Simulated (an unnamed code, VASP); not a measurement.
K in VASP and in the unnamed code

File INCAR:

```
SYSTEM = K
PREC = Accurate ; ENCUT = 520
EDIFF = 1E-6 ; ISMEAR = 0
SIGMA = 0.15 ; LREAL = .FALSE.
LASPH = .TRUE. ; NELM = 100
ALGO = Fast ; ISIF = 2
LWAVE = .FALSE. ; LCHARG = .TRUE.
GGA = PS ; LELF = .TRUE.
LVHAR = .TRUE. ; NBANDS = 10
```

File KPOINTS:

```
Automatic mesh
0
G
  14 14 14
  0 0 0
```

Contents of POSCAR:

```
K
1.0
   -3.5178465202      2.6901179272      2.6901179272
    2.6901179272     -3.5178465202      2.6901179272
    2.6901179272      2.6901179272     -3.5178465202
K
1
Direct
    0.0000000000      0.0000000000      0.0000000000
```

Input for the unnamed code:

```yaml
crystal:
  lattice:
    - [-3.5178465202, 2.6901179272, 2.6901179272]
    - [2.6901179272, -3.5178465202, 2.6901179272]
    - [2.6901179272, 2.6901179272, -3.5178465202]
  atoms:
    - { symbol: K, position: [0.0, 0.0, 0.0] }
basis:
  ecutwfc: 420
kpoints:
  mp_grid: { grid: [14, 14, 14] }
hamiltonian:
  xc: pbesol
scf:
  occupations: { method: gaussian, width: 0.15 }
output:
  forces: true
  stress: true
  eigenvalues: true
```

Alike in both runs: task single point; functional PBEsol; k mesh 14 × 14 × 14; occupations gaussian, width 0.15 eV; no spin polarisation.

|  | VASP | unnamed code |
| --- | --- | --- |
| version | VASP 6.6.1 | unnamed code |
| potentials or method | VASP PAW PBE potentials, release 64 (K_sv) | scalar-relativistic, plane waves, PAW |
| plane-wave cutoff (eV) | 520 | 420 |
| valence electrons in the cell | 9 | 9 |

The unnamed code gave:

| Property | Result |
| --- | --- |
| gap on the k mesh at the Fermi level (eV) | none |
| pressure (GPa) | 0.6 |
| traceless stress, the component that is largest in VASP (GPa) | 1.82 |

**Question.** What did VASP give for the same quantities?

**Answer.** gap on the k mesh at the Fermi level (eV): none; pressure (GPa): 0.6; traceless stress, the component that is largest in VASP (GPa): 1.83.

VASP's potentials were made for PBE, not for PBEsol. A gap of «none» marks a metal or a gap that the smearing closes. With one functional, cell and mesh, what is left measures potentials, basis and numerics.

Time and hardware:

- unnamed code: 7.3 s of wall time on 1 thread of an Arm Neoverse V2, started by `dft run input.yaml --threads 1 --pin off --max-ram 2560MiB --backend cpu --events-out ev --progress --plain --runs-dir out`.

Each time is that of a single run on a host shared with other jobs, which can slow it. A run may also have computed things that aren't shown. The unnamed code was a development build. These times show the scale of the cost.
